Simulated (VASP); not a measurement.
# Co (Im-3m) in VASP: further runs

The runs below take Co through single point, with PBE.

Everything below comes from runs of VASP 6.6.1. Logs are shortened: lines on timing, memory, paths and dates and some standing lists are left out, and cuts for length are marked.

## Step 1: The cell of the first run

The structure is cubic, space group Im-3m (No. 229). Conventional cell: a = 2.729 Å, b = 2.729 Å, c = 2.729 Å, α = 90.00°, β = 90.00°, γ = 90.00°. Within 3.1 Å of Co (site symmetry m-3m) lie 14 Co at 2.36 to 2.73 Å.

This isn't the form of Co at room conditions, which is hcp.

## Step 2: Single point, PBE (10.16 Å³/atom)

INCAR

```
SYSTEM = Co
PREC     = Accurate       ! precision mode
ENCUT    = 690            ! plane-wave cutoff, eV
EDIFF    = 1E-6           ! SCF threshold, eV
ISMEAR   = -1             ! smearing method
SIGMA    = 0.1            ! smearing width, eV
LREAL    = .FALSE.        ! projectors in reciprocal space
LASPH    = .TRUE.         ! aspherical terms in the spheres
NELM     = 120            ! most SCF steps
ALGO     = Normal         ! electronic algorithm
ISIF     = 2              ! what is computed and relaxed
LWAVE    = .FALSE.        ! write WAVECAR
LCHARG   = .FALSE.        ! write CHGCAR
GGA      = PE             ! functional
NBANDS   = 14             ! bands
GGA_COMPAT= .FALSE.
```

KPOINTS

```
Automatic mesh
0
G
  26 26 26
  0 0 0
```

POSCAR

```
Co
1.0
   -1.3642605419      1.3642605419      1.3642605419
    1.3642605419     -1.3642605419      1.3642605419
    1.3642605419      1.3642605419     -1.3642605419
Co
1
Direct
    0.0000000000      0.0000000000      0.0000000000
```

Potentials or basis: VASP PAW PBE potentials, release 64 (Co_sv).

Started as:

```
> cat potpaw_PBE.64/Co_sv/POTCAR > POTCAR
> mpirun -np 1 vasp_std > vasp.out
```

OUTCAR:

```text
SYSTEM = Co
   PREC = Accurate
   ENCUT = 690
   EDIFF = 1E-6
   ISMEAR = -1
   LREAL = .FALSE.
   LASPH = .TRUE.
   NELM = 120
   ISIF = 2
   GGA = PE

 ion  position               nearest neighbor table
   1  0.000  0.000  0.000-

  LATTYP: Found a body centered cubic cell.
 ALAT       =     2.7285210838

  Lattice vectors:

 A1 = (  -1.3642605419,   1.3642605419,   1.3642605419)
 A2 = (   1.3642605419,  -1.3642605419,   1.3642605419)
 A3 = (   1.3642605419,   1.3642605419,  -1.3642605419)

Analysis of symmetry for initial positions (statically):
=====================================================================
 Subroutine PRICEL returns:
 Original cell was already a primitive cell.

 Routine SETGRP: Setting up the symmetry group for a
 body centered cubic supercell.

 Subroutine GETGRP returns: Found 48 space group operations
 (whereof 48 operations were pure point group operations)
 out of a pool of 48 trial point group operations.

The static configuration has the point symmetry O_h .

Analysis of symmetry for dynamics (positions and initial velocities):
=====================================================================
 Subroutine PRICEL returns:
 Original cell was already a primitive cell.

 Routine SETGRP: Setting up the symmetry group for a
 body centered cubic supercell.

 Subroutine GETGRP returns: Found 48 space group operations
 (whereof 48 operations were pure point group operations)
 out of a pool of 48 trial point group operations.

The dynamic configuration has the point symmetry O_h .

 Subroutine INISYM returns: Found 48 space group operations
 (whereof 48 operations are pure point group operations),
 and found     1 'primitive' translations

----------------------------------------------------------------------------------------

                                     Primitive cell

  volume of cell :      10.1567

  direct lattice vectors                    reciprocal lattice vectors
    -1.364260542  1.364260542  1.364260542     0.000000000  0.366498909  0.366498909
     1.364260542 -1.364260542  1.364260542     0.366498909  0.000000000  0.366498909
     1.364260542  1.364260542 -1.364260542     0.366498909  0.366498909  0.000000000

  length of vectors
     2.362968573  2.362968573  2.362968573     0.518307727  0.518307727  0.518307727

  position of ions in fractional coordinates (direct lattice)
     0.000000000  0.000000000  0.000000000

  ion indices of the primitive-cell ions
   primitive index   ion index
                 1           1

----------------------------------------------------------------------------------------

 KPOINTS: Automatic mesh

Automatic generation of k-mesh.
 Grid dimensions read from file:
 generate k-points for:   26   26   26

 Generating k-lattice:

  Cartesian coordinates                     Fractional coordinates (reciprocal lattice)
     0.000000000  0.014096112  0.014096112     0.038461538  0.000000000  0.000000000
     0.014096112  0.000000000  0.014096112     0.000000000  0.038461538  0.000000000
     0.014096112  0.014096112  0.000000000     0.000000000  0.000000000  0.038461538

  Length of vectors
     0.019934913  0.019934913  0.019934913

  Shift w.r.t. Gamma in fractional coordinates (k-lattice)
     0.000000000  0.000000000  0.000000000

 Subroutine IBZKPT returns following result:
 ===========================================

 Found    511 irreducible k-points:

 Following reciprocal coordinates:
            Coordinates               Weight
  0.000000  0.000000  0.000000      1.000000
  0.038462  0.000000  0.000000     12.000000
  0.076923  0.000000  0.000000     12.000000
  0.115385  0.000000  0.000000     12.000000
  0.153846  0.000000  0.000000     12.000000
  0.192308  0.000000  0.000000     12.000000
[... 16 lines left out ...]
  0.346154  0.038462 -0.000000     48.000000
  0.384615  0.038462  0.000000     48.000000
 [... further k-points ...]
   k-points           NKPTS =    511   k-points in BZ     NKDIM =    511   number of bands    NBANDS=     14
   number of dos      NEDOS =    301   number of ions     NIONS =      1
   total plane-waves  NPLWV =   8000
   dimension x,y,z NGX =    20 NGY =   20 NGZ =   20
   dimension x,y,z NGXF=    40 NGYF=   40 NGZF=   40
   ions per type =               1
   NGX,Y,Z   is equivalent  to a cutoff of  14.07, 14.07, 14.07 a.u.
   NGXF,Y,Z  is equivalent  to a cutoff of  28.14, 28.14, 28.14 a.u.
 SYSTEM =  Co
   PREC   = accura    normal or accurate (medium, high low for compatibility)
   ISTART =      0    job   : 0-new  1-cont  2-samecut
   ICHARG =      2    charge: 1-file 2-atom 10-const
   ISPIN  =      1    spin polarized calculation?
   LNONCOLLINEAR =      F non collinear calculations
   LSORBIT =      F    spin-orbit coupling
   LASPH  =      T    aspherical Exc in radial PAW
   ENCUT  =  690.0 eV  50.71 Ry    7.12 a.u.   5.06  5.06  5.06*2*pi/ulx,y,z
   NELM   =    120;   NELMIN=  2; NELMDL= -5     # of ELM steps
   EDIFF  = 0.1E-05   stopping-criterion for ELM
   LREAL  =      F    real-space projection
   EDIFFG = 0.1E-04   stopping-criterion for IOM
   NSW    =      0    number of steps for IOM
   IBRION =     -1    ionic relax: 0-MD 1-quasi-New 2-CG
   NFREE  =      0    steps in history (QN), initial steepest desc. (CG)
   ISIF   =      2    stress and relaxation
   ISYM   =      2    0-nonsym 1-usesym 2-fastsym
   POTIM  = 0.5000    time-step for ionic-motion
   TEBEG  =    0.0;   TEEND  =   0.0 temperature during run
   PSTRESS=    0.0 pullay stress
   NELECT =      17.0000    total number of electrons
   NUPDOWN=      -1.0000    fix difference up-down
   EMIN   =  10.00;   EMAX   =-10.00  energy-range for DOS
   EFERMI =   0.00;   METHOD = LEGACY
   ISMEAR =    -1;   SIGMA  =   0.10  broadening in eV -4-tet -1-fermi 0-gaus
   EFERMI_NEDOS =   21; number of points for ismear=-14 and -15
   IALGO  =     38    algorithm
   IMIX   =      4    mixing-type and parameters
     AMIX     =   0.40;   BMIX     =  1.00
     AMIX_MAG =   1.60;   BMIX_MAG =  1.00
  volume/ion in A,a.u.               =      10.16        68.54
  Fermi-wavevector in a.u.,A,eV,Ry     =   1.943750  3.673156 51.405062  3.778166
  Thomas-Fermi vector in A             =   2.972858
   LORBIT       =      0    0 simple, 1 ext, 2 COOP (PROOUT), +10 PAW based schemes
   GGA     = PE    functional components
   LHFCALC =     F    Hartree Fock is set to
   AEXX    =    0.0000 exact exchange contribution
   IVDW    =     0    specifies the selected vdW correction
   LEPSILON=     F    determine dielectric tensor
   LRPA    =     F    only Hartree local field effects (RPA)
 non-spin polarized calculation
  energy-cutoff  :      690.00
  volume of cell :       10.16
 maximum number of plane-waves:       432
   NGX = 11   NGY = 11   NGZ = 11

 number of electron      16.9999969 magnetization

 Free energy of the ion-electron system (eV)
  ---------------------------------------------------
  ext. energy  EPLUGINS =         0.00000000
  ---------------------------------------------------
  free energy    TOTEN  =        -6.72545659 eV

  energy without entropy =       -6.61849675  energy(sigma->0) =       -6.67197667

 E-fermi :  12.9719     XC(G=0): -14.3291

 val. band max:       12.9685573497   @ k =   0.3077   0.2308   0.0385
 cond. band min:      12.9720401123   @ k =  -0.2308   0.3846   0.0769
 fundamental gap:      0.0034827626
 Fermi energy:        12.9719433772

 k-point     1 :       0.0000    0.0000    0.0000
  band No.  band energies     occupation
      1     -82.0405      2.00000
      2     -45.0702      2.00000
      3     -45.0702      2.00000
      4     -45.0702      2.00000
      5       3.7135      2.00000
      6      11.0274      2.00000
      7      11.0274      2.00000
      8      11.0274      2.00000
      9      12.6724      1.90471
     10      12.6724      1.90471
     11      39.2137      0.00000
     12      39.2137      0.00000
     13      39.2137      0.00000
     14      45.0738      0.00000

 k-point     2 :       0.0385    0.0000    0.0000
  band No.  band energies     occupation
      1     -82.0393      2.00000
      2     -45.0760      2.00000
      3     -45.0719      2.00000
      4     -45.0699      2.00000
      5       3.7792      2.00000
      6      11.0085      2.00000
      7      11.0256      2.00000
      8      11.0629      2.00000
      9      12.6523      1.92139
     10      12.6739      1.90338
     11      38.7956      0.00000
     12      39.1361      0.00000
     13      39.1773      0.00000
     14      44.7072      0.00000

 k-point     3 :       0.0769    0.0000    0.0000
  band No.  band energies     occupation
      1     -82.0358      2.00000
      2     -45.0946      2.00000
      3     -45.0780      2.00000
      4     -45.0697      2.00000
      5       3.9749      2.00000
      6      10.9532      2.00000
      7      11.0177      2.00000
      8      11.1681      2.00000
      9      12.5976      1.95376
     10      12.6783      1.89920
     11      37.7072      0.00000
     12      38.8658      0.00000
     13      39.0764      0.00000
     14      44.1571      0.00000
[... 324 lines left out ...]
 k-point    23 :       0.3462    0.0385   -0.0000
  band No.  band energies     occupation
      1     -81.9724      2.00000
      2     -45.4250      2.00000
      3     -45.1899      2.00000
      4     -45.0719      2.00000
      5       7.7579      2.00000
      6      10.0183      2.00000
      7      11.3863      2.00000
      8      12.5620      1.96737
      9      12.8715      1.46374
     10      13.4441      0.01764
     11      24.4874      0.00000
     12      32.9924      0.00000
     13      35.4530      0.00000
     14      38.4666      0.00000

 k-point    24 :       0.3846    0.0385    0.0000
  band No.  band energies     occupation
      1     -81.9659      2.00000
      2     -45.4581      2.00000
      3     -45.2017      2.00000
      4     -45.0720      2.00000
      5       7.9625      2.00000
      6       9.9283      2.00000
      7      11.9095      1.99995
      8      12.6230      1.94077
      9      12.9347      1.18400
     10      13.7517      0.00082
     11      22.9932      0.00000
     12      32.5505      0.00000
     13      34.8449      0.00000
     14      38.3778      0.00000

 [... further k-points ...]
[... 5 lines left out ...]
  --------------------------------------------------------------------------------------
  -------------------------------------------------------------------------------------
  Total        0.5788990      0.5788990      0.5788990      0.0000000      0.0000000     -0.0000000
  in kB       91.3190597     91.3190597     91.3190597      0.0000000      0.0000000     -0.0000000
  external PRESSURE =      91.3190597 kB  Pullay stress =       0.0000000 kB

 VOLUME and BASIS-vectors are now :
 -----------------------------------------------------------------------------
  energy-cutoff  :      690.00
  volume of cell :       10.16
      direct lattice vectors                 reciprocal lattice vectors
    -1.364260542  1.364260542  1.364260542     0.000000000  0.366498909  0.366498909
     1.364260542 -1.364260542  1.364260542     0.366498909  0.000000000  0.366498909
     1.364260542  1.364260542 -1.364260542     0.366498909  0.366498909  0.000000000

 POSITION                                       TOTAL-FORCE (eV/Angst)
 -----------------------------------------------------------------------------------
      0.00000      0.00000      0.00000         0.000000      0.000000     -0.000000
 -----------------------------------------------------------------------------------
    total drift:                               -0.000000     -0.000000      0.000000

  FREE ENERGIE OF THE ION-ELECTRON SYSTEM (eV)
  ---------------------------------------------------
  free  energy   TOTEN  =        -6.7254565911 eV

  energy  without entropy=       -6.6184967455  energy(sigma->0) =       -6.67197667
```

Wall time 93 s (1 thread of AMD EPYC 7R43 (Zen 3), shared host); peak memory 0.17 GiB.

Results:

| Item | Value |
| --- | --- |
| Free energy | -6.7255 eV |
| Pressure | 9.1 GPa |
| Band gap on the k mesh | zero (an odd number of electrons rules out a gap without spin polarisation) |

Caveat: the cell stands under pressure; the run has no spin polarisation.

## Step 3: Single point, PBE, collinear spin, ferromagnetic start (10.67 Å³/atom)

This run uses another cell than the first one, of 10.67 Å³/atom.

INCAR

```
SYSTEM = Co
ALGO     = Normal         ! electronic algorithm
EDIFF    = 1E-6           ! SCF threshold, eV
ENCUT    = 690            ! plane-wave cutoff, eV
GGA      = PE             ! functional
GGA_COMPAT= .FALSE.      
ISIF     = 2              ! what is computed and relaxed
ISMEAR   = -1             ! smearing method
ISPIN    = 2              ! spin polarisation
LASPH    = .TRUE.         ! aspherical terms in the spheres
LCHARG   = .FALSE.        ! write CHGCAR
LMAXMIX  = 4              ! l up to which the mixer works
LORBIT   = 11             ! projections on sites
LREAL    = .FALSE.        ! projectors in reciprocal space
LWAVE    = .FALSE.        ! write WAVECAR
MAGMOM   = 1.826          ! initial moments
NBANDS   = 18             ! bands
NELM     = 200            ! most SCF steps
PREC     = Accurate       ! precision mode
SIGMA    = 0.05           ! smearing width, eV
```

KPOINTS

```
k-points
0
G
  18 18 18
  0 0 0
```

POSCAR

```
Co
1.0
   -1.3868357564      1.3868357564      1.3868357564
    1.3868357564     -1.3868357564      1.3868357564
    1.3868357564      1.3868357564     -1.3868357564
Co
1
Direct
    0.0000000000      0.0000000000      0.0000000000
```

Potentials or basis: VASP PAW PBE potentials, release 64 (Co_sv).

Started as:

```
> cat potpaw_PBE.64/Co_sv/POTCAR > POTCAR
> mpirun -np 1 vasp_std > vasp.out
```

Wall time 69 s (1 thread of Intel Xeon Platinum 8375C at 2.90GHz (Ice Lake), shared host); peak memory 0.21 GiB.

The run converged. Its results:

| Item | Value |
| --- | --- |
| Free energy | -7.0318 eV |
| Pressure | 7.1 GPa |
| Net moment | 1.71 μB per cell |
| Site moments | Co +1.76 μB |
| Valence electrons inside the program's atomic spheres | Co 15.06 |

Levels at points of the mesh, in eV from the Fermi level:
Spin up:
```tsv
k point	band 7	band 8	band 9	band 10	band 11	band 12
(0.00, 0.00, 0.00)	-3.10	-3.10	-1.95	-1.95	25.37	25.37
(0.50, 0.00, 0.00)	-1.88	-1.77	-0.52	-0.21	6.58	18.41
(0.50, 0.50, 0.50)	-0.78	-0.78	-0.78	9.54	9.54	9.54
```
Spin down:
| k point | band 4 | band 5 | band 6 | band 7 | band 8 | band 9 | band 10 | band 11 | band 12 | band 13 |
| --- | --- | --- | --- | --- | --- | --- | --- | --- | --- | --- |
| (0.00, 0.00, 0.00) | -57.47 | -9.44 | -1.58 | -1.58 | -1.58 | 0.34 | 0.34 | 25.10 | 25.10 | 25.10 |
| (0.50, 0.00, 0.00) | -57.47 | -4.66 | -2.78 | -0.22 | 0.20 | 0.57 | 1.25 | 7.61 | 18.39 | 20.42 |
| (0.50, 0.50, 0.50) | -57.74 | -4.04 | -4.04 | 0.97 | 0.97 | 0.97 | 9.66 | 9.66 | 9.66 | 16.14 |

Caveat: the cell stands under pressure.

[end of part 1 of 2]
